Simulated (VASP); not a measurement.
# WSeS (v_r1.b) in VASP: single point with PBEsol+D3(BJ)

Aim: the single point of WSeS (v_r1.b) with PBEsol+D3(BJ).

Everything below comes from runs of VASP 6.6.1. Logs are shortened: lines on timing, memory, paths and dates and some standing lists are left out, and cuts for length are marked.

### 1 The cell of the first run

The cell holds a slab with vacuum, 3 atoms: a = 3.228 Å, b = 3.228 Å, c = 24.520 Å, α = 90.00°, β = 90.00°, γ = 120.00°.

### 2 Single point, PBEsol+D3(BJ)

INCAR reads:

```
SYSTEM = WSeS
  PREC = Accurate
  ENCUT = 400
  EDIFF = 1E-6
  ISMEAR = 0
  SIGMA = 0.04
  LREAL = .FALSE.
  LASPH = .TRUE.
  NELM = 120
  ALGO = Normal
  ISIF = 2
  LWAVE = .FALSE.
  LCHARG = .TRUE.
  LDIPOL = .TRUE.
  IDIPOL = 3
  DIPOL = 0.5 0.5 0.617
  GGA = PS
  IVDW = 12
  LELF = .TRUE.
  LVHAR = .TRUE.
  LVACPOTAV = .TRUE.
  NBANDS = 20
  GGA_COMPAT = .FALSE.
  NELMDL = -8
```

KPOINTS reads:

```
regular mesh
0
G
  12 12 1
  0 0 0
```

POSCAR reads:

```
WSeS
1.0
    3.2276466876      0.0000000000      0.0000000000
   -1.6138233438      2.7952240259      0.0000000000
    0.0000000000      0.0000000000     24.5200000000
S W Se
1 1 1
Direct
    0.3333333333      0.6666666667      0.5528684019
    0.0000000000      0.0000000000      0.6145326793
    0.3333333333      0.6666666667      0.6837205007
```

Potentials or basis: VASP PAW PBE potentials, release 64 (S, W_sv, Se).

Command:

```sh
cat potpaw_PBE.64/S/POTCAR potpaw_PBE.64/W_sv/POTCAR potpaw_PBE.64/Se/POTCAR > POTCAR
mpirun -np 1 vasp_std > vasp.out
```

OUTCAR:

```text
SYSTEM = WSeS
   PREC = Accurate
   ENCUT = 400
   EDIFF = 1E-6
   ISMEAR = 0
   LREAL = .FALSE.
   LASPH = .TRUE.
   NELM = 120
   ISIF = 2
   GGA = PS
   IVDW = 12
   NELMDL = -8
 IVDW          = 12

 ion  position               nearest neighbor table
   1  0.333  0.667  0.553-   2 2.40   2 2.40   2 2.40
   2  0.000  0.000  0.615-   1 2.40   1 2.40   1 2.40   3 2.52   3 2.52   3 2.52
   3  0.333  0.667  0.684-   2 2.52   2 2.52   2 2.52

  LATTYP: Found a hexagonal cell.
 ALAT       =     3.2276466876
 C/A-ratio  =     7.5968661918

  Lattice vectors:

 A1 = (   3.2276466876,   0.0000000000,   0.0000000000)
 A2 = (  -1.6138233438,   2.7952240259,   0.0000000000)
 A3 = (   0.0000000000,   0.0000000000,  24.5200000000)

Analysis of symmetry for initial positions (statically):
=====================================================================
 Subroutine PRICEL returns:
 Original cell was already a primitive cell.

 Routine SETGRP: Setting up the symmetry group for a
 hexagonal supercell.

 Subroutine GETGRP returns: Found  6 space group operations
 (whereof  6 operations were pure point group operations)
 out of a pool of 24 trial point group operations.

The static configuration has the point symmetry C_3v.

Analysis of symmetry for dynamics (positions and initial velocities):
=====================================================================
 Subroutine PRICEL returns:
 Original cell was already a primitive cell.

 Routine SETGRP: Setting up the symmetry group for a
 hexagonal supercell.

 Subroutine GETGRP returns: Found  6 space group operations
 (whereof  6 operations were pure point group operations)
 out of a pool of 24 trial point group operations.

The dynamic configuration has the point symmetry C_3v.

 Subroutine INISYM returns: Found  6 space group operations
 (whereof  6 operations are pure point group operations),
 and found     1 'primitive' translations

----------------------------------------------------------------------------------------

                                     Primitive cell

  volume of cell :     221.2193

  direct lattice vectors                    reciprocal lattice vectors
     3.227646688  0.000000000  0.000000000     0.309823254  0.178876539  0.000000000
    -1.613823344  2.795224026  0.000000000     0.000000000  0.357753078  0.000000000
     0.000000000  0.000000000 24.520000000     0.000000000  0.000000000  0.040783034

  length of vectors
     3.227646688  3.227646688 24.520000000     0.357753078  0.357753078  0.040783034

  position of ions in fractional coordinates (direct lattice)
     0.333333333  0.666666667  0.552868402
     0.000000000  0.000000000  0.614532679
     0.333333333  0.666666667  0.683720501

  ion indices of the primitive-cell ions
   primitive index   ion index
                 1           1
                 2           2
                 3           3

----------------------------------------------------------------------------------------

 KPOINTS: regular mesh

Automatic generation of k-mesh.
 Grid dimensions read from file:
 generate k-points for:   12   12    1

 Generating k-lattice:

  Cartesian coordinates                     Fractional coordinates (reciprocal lattice)
     0.025818605  0.014906378  0.000000000     0.083333333  0.000000000  0.000000000
     0.000000000  0.029812757  0.000000000     0.000000000  0.083333333  0.000000000
     0.000000000  0.000000000  0.040783034     0.000000000  0.000000000  1.000000000

  Length of vectors
     0.029812757  0.029812757  0.040783034

  Shift w.r.t. Gamma in fractional coordinates (k-lattice)
     0.000000000  0.000000000  0.000000000

 Subroutine IBZKPT returns following result:
 ===========================================

 Found     19 irreducible k-points:

 Following reciprocal coordinates:
            Coordinates               Weight
  0.000000  0.000000  0.000000      1.000000
  0.083333 -0.000000  0.000000      6.000000
  0.166667  0.000000  0.000000      6.000000
  0.250000 -0.000000  0.000000      6.000000
  0.333333  0.000000  0.000000      6.000000
  0.416667 -0.000000  0.000000      6.000000
[... 11 lines left out ...]
  0.333333  0.250000  0.000000     12.000000
  0.333333  0.333333  0.000000      2.000000
   k-points           NKPTS =     19   k-points in BZ     NKDIM =     19   number of bands    NBANDS=     20
   number of dos      NEDOS =    301   number of ions     NIONS =      3
   total plane-waves  NPLWV =  92160
   dimension x,y,z NGX =    24 NGY =   24 NGZ =  160
   dimension x,y,z NGXF=    48 NGYF=   48 NGZF=  320
   ions per type =               1   1   1
   NGX,Y,Z   is equivalent  to a cutoff of  12.36, 12.36, 10.85 a.u.
   NGXF,Y,Z  is equivalent  to a cutoff of  24.72, 24.72, 21.70 a.u.
 SYSTEM =  WSeS
   PREC   = accura    normal or accurate (medium, high low for compatibility)
   ISTART =      0    job   : 0-new  1-cont  2-samecut
   ICHARG =      2    charge: 1-file 2-atom 10-const
   ISPIN  =      1    spin polarized calculation?
   LNONCOLLINEAR =      F non collinear calculations
   LSORBIT =      F    spin-orbit coupling
   LASPH  =      T    aspherical Exc in radial PAW
   ENCUT  =  400.0 eV  29.40 Ry    5.42 a.u.   5.26  5.26 39.99*2*pi/ulx,y,z
   NELM   =    120;   NELMIN=  2; NELMDL= -8     # of ELM steps
   EDIFF  = 0.1E-05   stopping-criterion for ELM
   LREAL  =      F    real-space projection
   EDIFFG = 0.1E-04   stopping-criterion for IOM
   NSW    =      0    number of steps for IOM
   IBRION =     -1    ionic relax: 0-MD 1-quasi-New 2-CG
   NFREE  =      0    steps in history (QN), initial steepest desc. (CG)
   ISIF   =      2    stress and relaxation
   ISYM   =      2    0-nonsym 1-usesym 2-fastsym
   POTIM  = 0.5000    time-step for ionic-motion
   TEBEG  =    0.0;   TEEND  =   0.0 temperature during run
   PSTRESS=    0.0 pullay stress
   NELECT =      26.0000    total number of electrons
   NUPDOWN=      -1.0000    fix difference up-down
   EMIN   =  10.00;   EMAX   =-10.00  energy-range for DOS
   EFERMI =   0.00;   METHOD = LEGACY
   ISMEAR =     0;   SIGMA  =   0.04  broadening in eV -4-tet -1-fermi 0-gaus
   EFERMI_NEDOS =   21; number of points for ismear=-14 and -15
   IALGO  =     38    algorithm
   IMIX   =      4    mixing-type and parameters
     AMIX     =   0.40;   BMIX     =  1.00
     AMIX_MAG =   1.60;   BMIX_MAG =  1.00
  volume/ion in A,a.u.               =      73.74       497.62
  Fermi-wavevector in a.u.,A,eV,Ry     =   0.801909  1.515388  8.749329  0.643058
  Thomas-Fermi vector in A             =   1.909485
   LORBIT       =      0    0 simple, 1 ext, 2 COOP (PROOUT), +10 PAW based schemes
   GGA     = PS    functional components
   LHFCALC =     F    Hartree Fock is set to
   AEXX    =    0.0000 exact exchange contribution
   IVDW    =    12    specifies the selected vdW correction
   LEPSILON=     F    determine dielectric tensor
   LRPA    =     F    only Hartree local field effects (RPA)
 non-spin polarized calculation
 Gauss-broadening in eV      SIGMA  =   0.04
  energy-cutoff  :      400.00
  volume of cell :      221.22
 maximum number of plane-waves:      4042
 NGX is ok and might be reduce to    24
   NGX = 11   NGY = 11   NGZ = 79

 dipolmoment           0.000000      0.000000      0.000017 electrons x Angstroem

 number of electron      26.0000005 magnetization

 dipolmoment           0.000000      0.000000     -0.033842 electrons x Angstroem

 Free energy of the ion-electron system (eV)
  ---------------------------------------------------
  ext. energy  EPLUGINS =         0.00000000
  ---------------------------------------------------
  free energy    TOTEN  =       -24.20753140 eV

  energy without entropy =      -24.20753140  energy(sigma->0) =      -24.20753140

 E-fermi :  -2.1500     XC(G=0):  -3.2266

 val. band max:       -2.4788632532   @ k =   0.3333   0.3333   0.0000
 cond. band min:      -0.7542723833   @ k =   0.3333   0.3333   0.0000
 fundamental gap:      1.7245908699
 Fermi energy:        -2.1499631518

 k-point     1 :       0.0000    0.0000    0.0000
  band No.  band energies     occupation
      1     -76.3738      2.00000
      2     -40.6355      2.00000
      3     -40.4851      2.00000
      4     -40.4851      2.00000
      5     -17.3498      2.00000
      6     -15.7535      2.00000
[... 12 lines left out ...]
     19       2.7695      0.00000
     20       3.0366      0.00000

 k-point     2 :       0.0833   -0.0000    0.0000
  band No.  band energies     occupation
      1     -76.3729      2.00000
      2     -40.6318      2.00000
      3     -40.5050      2.00000
      4     -40.4897      2.00000
      5     -17.2378      2.00000
      6     -15.7050      2.00000
[... 12 lines left out ...]
     19       3.0675      0.00000
     20       3.1755      0.00000

 k-point     3 :       0.1667    0.0000    0.0000
  band No.  band energies     occupation
      1     -76.3703      2.00000
      2     -40.6217      2.00000
      3     -40.5591      2.00000
      4     -40.5024      2.00000
      5     -16.9173      2.00000
      6     -15.5674      2.00000
[... 12 lines left out ...]
     19       3.5454      0.00000
     20       3.5971      0.00000

 k-point     4 :       0.2500   -0.0000    0.0000
  band No.  band energies     occupation
      1     -76.3669      2.00000
      2     -40.6323      2.00000
      3     -40.6078      2.00000
      4     -40.5196      2.00000
      5     -16.4365      2.00000
      6     -15.3651      2.00000
[... 314 lines left out ...]
 k-point    18 :       0.3333    0.2500    0.0000
  band No.  band energies     occupation
      1     -76.3587      2.00000
      2     -40.7258      2.00000
      3     -40.6379      2.00000
      4     -40.5751      2.00000
      5     -14.9953      2.00000
      6     -14.7621      2.00000
[... 12 lines left out ...]
     19       5.0444      0.00000
     20       6.4160      0.00000

 k-point    19 :       0.3333    0.3333    0.0000
  band No.  band energies     occupation
      1     -76.3582      2.00000
      2     -40.7034      2.00000
      3     -40.6725      2.00000
      4     -40.5732      2.00000
      5     -14.9013      2.00000
      6     -14.7160      2.00000
[... 12 lines left out ...]
     19       4.3694      0.00000
     20       6.7203      0.00000

------------------------ aborting loop because EDIFF is reached ----------------------------------------

 Edisp (eV)   -0.79610

 E8    (eV) :    -0.5465

  FORCE on cell =-STRESS in cart. coord.  units (eV):
  Direction    XX          YY          ZZ          XY          YZ          ZX
  --------------------------------------------------------------------------------------
  -------------------------------------------------------------------------------------
  Total      -1.14594    -1.14594     0.40435     0.00000     0.00000     0.00000
  in kB      -8.29943    -8.29943     2.92847     0.00000     0.00000     0.00000
  external pressure =       -4.56 kB  Pullay stress =        0.00 kB

 VOLUME and BASIS-vectors are now :
 -----------------------------------------------------------------------------
  energy-cutoff  :      400.00
  volume of cell :      221.22
      direct lattice vectors                 reciprocal lattice vectors
     3.227646688  0.000000000  0.000000000     0.309823254  0.178876539  0.000000000
    -1.613823344  2.795224026  0.000000000     0.000000000  0.357753078  0.000000000
     0.000000000  0.000000000 24.520000000     0.000000000  0.000000000  0.040783034

 POSITION                                       TOTAL-FORCE (eV/Angst)
 -----------------------------------------------------------------------------------
     -0.00000      1.86348     13.55633        -0.000000      0.000000     -0.218577
      0.00000      0.00000     15.06834        -0.000000      0.000000      0.157874
     -0.00000      1.86348     16.76483         0.000000     -0.000000      0.060703
 -----------------------------------------------------------------------------------
    total drift:                                0.000000      0.000000      0.000317

  FREE ENERGIE OF THE ION-ELECTRON SYSTEM (eV)
  ---------------------------------------------------
  free  energy   TOTEN  =       -25.0036320189 eV

  energy  without entropy=      -25.0036320189  energy(sigma->0) =      -25.00363202

 vacuum level on the upper side and lower side of the slab         2.673         3.352
```

Run time: 69 s. Hardware: 1 thread of Intel Xeon Platinum 8488C (Sapphire Rapids), shared host; peak memory 0.3 GiB.

Results:

```yaml
Free_energy: -25.0036 eV
Largest_force: 0.219 eV/Å
Band_gap_on_the_k_mesh: 1.72 eV, direct
Dispersion_energy_per_atom: -0.265 eV
```

Forces in eV/Å, atoms in the order of the input:
```
S    0.000  0.000 -0.219
W    0.000  0.000  0.158
Se   0.000  0.000  0.061
```

Levels at points of the mesh, in eV from the valence-band top:
| k point | band 11 | band 12 | band 13 | band 14 | band 15 | band 16 |
| --- | --- | --- | --- | --- | --- | --- |
| (0.00, 0.00, 0.00) | -1.29 | -1.29 | -0.01 | 3.03 | 3.03 | 3.30 |
| (0.50, 0.00, 0.00) | -2.08 | -1.00 | -0.90 | 2.71 | 3.06 | 3.91 |

Caveat: the PAW data sets were made with another functional, which shifts forces and pressure a little; spin-orbit coupling is left out, which moves the levels of the heavy elements.
